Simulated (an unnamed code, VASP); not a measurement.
**Two plane-wave programs on Sc**

POSCAR

```
Sc
1.0
    0.0000000000      2.3840250000      2.2137375000
    2.3840250000      0.0000000000      2.2137375000
    2.3840250000      2.3840250000      0.0000000000
Sc
1
Direct
    0.0000000000      0.0000000000      0.0000000000
```

File INCAR.step1:

```
SYSTEM = Sc
ALGO = Normal
EDIFF = 1E-4
ENCUT = 520
GGA = PE
ISMEAR = 0
LASPH = .TRUE.
LCHARG = .FALSE.
LREAL = .FALSE.
LWAVE = .TRUE.
NBANDS = 12
NELM = 80
PREC = Accurate
SIGMA = 0.15
```

The input INCAR.step2:

```
SYSTEM = Sc
ALGO = Normal
EDIFF = 1E-7
ENCUT = 520
ISIF = 2
ISMEAR = 0
ISTART = 1
LASPH = .TRUE.
LCHARG = .FALSE.
LMIXTAU = .TRUE.
LREAL = .FALSE.
LWAVE = .FALSE.
METAGGA = R2SCAN
NBANDS = 12
NELM = 80
PREC = Accurate
SIGMA = 0.15
```

The input KPOINTS:

```
k-points
0
G
  18 18 18
  0 0 0
```

Input for the unnamed code:

```yaml
crystal:
  lattice:
    - [0.0, 2.384025, 2.2137375]
    - [2.384025, 0.0, 2.2137375]
    - [2.384025, 2.384025, 0.0]
  atoms:
    - { symbol: Sc, position: [0.0, 0.0, 0.0] }
basis:
  ecutwfc: 500
kpoints:
  mp_grid: { grid: [18, 18, 18] }
hamiltonian:
  xc: r2scan
scf:
  occupations: { method: gaussian, width: 0.15 }
output:
  forces: true
  stress: true
  eigenvalues: true
```

Change from the starting cell: strain +0.050 along x and y, -0.025 along z, atoms carried along.

Alike in both runs: task single point; functional r2SCAN; k mesh 18 × 18 × 18; occupations gaussian, width 0.15 eV; no spin polarisation.

```csv
,VASP,unnamed code
version,VASP 6.6.1,unnamed code
potentials or method,"VASP PAW PBE potentials, release 64 (Sc_sv)","scalar-relativistic, plane waves, PAW"
plane-wave cutoff (eV),520,500
valence electrons in the cell,11,11
```

```tsv
	VASP	unnamed code	unnamed code less VASP
gap on the k mesh at the Fermi level (eV)	none	none	-
pressure (GPa)	0.1	-0.1	-0.18
traceless stress, the component that is largest in VASP (GPa)	0.58	0.58	-0.002
```

VASP's potentials were made for PBE, not for r2SCAN. A gap of «none» marks a metal or a gap that the smearing closes.

Run times:

|  | unnamed code | VASP |
| --- | --- | --- |
| wall time | 10 s | not given |
| run on | 1 thread | 1 core |
| processor | Arm Neoverse V2 | Intel Xeon 6975P-C (Granite Rapids) |
| launch command | `dft run input.yaml --threads 1 --pin off --max-ram 2560MiB --backend cpu --events-out ev --progress --plain --runs-dir out` | `mpirun -np 1 vasp_std > vasp.out` |

Each run was timed once on a host shared with other jobs, which can slow it. A run may also have computed things that aren't shown. The unnamed code was a development build.
